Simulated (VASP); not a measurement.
Ta2O5, 7 atoms in the cell. It takes space group C2 (No. 5, monoclinic). Conventional cell: a = 6.119 Å, b = 5.206 Å, c = 5.654 Å, α = 90.00°, β = 119.32°, γ = 90.00°. Within 2.5 Å of Ta (site symmetry 1) lie 7 O at 1.85 to 2.38 Å. O (site symmetry 1) has 3 Ta at 1.94 to 2.38 Å and 5 O at 2.27 to 2.52 Å within 2.6 Å. O (site symmetry 1) has 2 Ta at 1.85 to 1.98 Å and 4 O at 2.40 to 2.54 Å within 2.6 Å. O (site symmetry 2) has 4 Ta at 2.15 to 2.37 Å and 6 O at 2.34 to 2.54 Å within 2.8 Å.  This cell differs from its parent crystal: strain +0.015 along x and y, -0.030 along z.

* Program: VASP 6.6.1
* Task: single point
* Functional: r2SCAN
* Potentials or basis: VASP PAW PBE potentials, release 64 (Ta_sv_GW, O)
* Cutoff: 770 eV
* k mesh: 6 × 6 × 6
* Occupations: gaussian, width 0.05 eV
* Spin: no spin polarisation
* Dipole correction: no
* Further INCAR settings: ALGO = Normal; EDIFF = 1e-06; NBANDS = 37

Potentials or basis: VASP PAW PBE potentials, release 64 (Ta_sv_GW, O).

Launch:

```sh
$ cat potpaw_PBE.64/Ta_sv_GW/POTCAR potpaw_PBE.64/O/POTCAR > POTCAR
$ cp INCAR.step1 INCAR
$ mpirun -np 1 vasp_std > vasp.out
$ cp INCAR.step2 INCAR
$ mpirun -np 1 vasp_std > vasp.out
```

Hardware: 1 thread of Intel(R) Xeon(R) Platinum 8488C (Sapphire Rapids), with other jobs on the host.

Task: Estimate the wall time of this run.

Result: Wall time 12 min on 1 thread of Intel(R) Xeon(R) Platinum 8488C (Sapphire Rapids) (shared host), peak memory 0.48 GiB. Counts: k points 68.
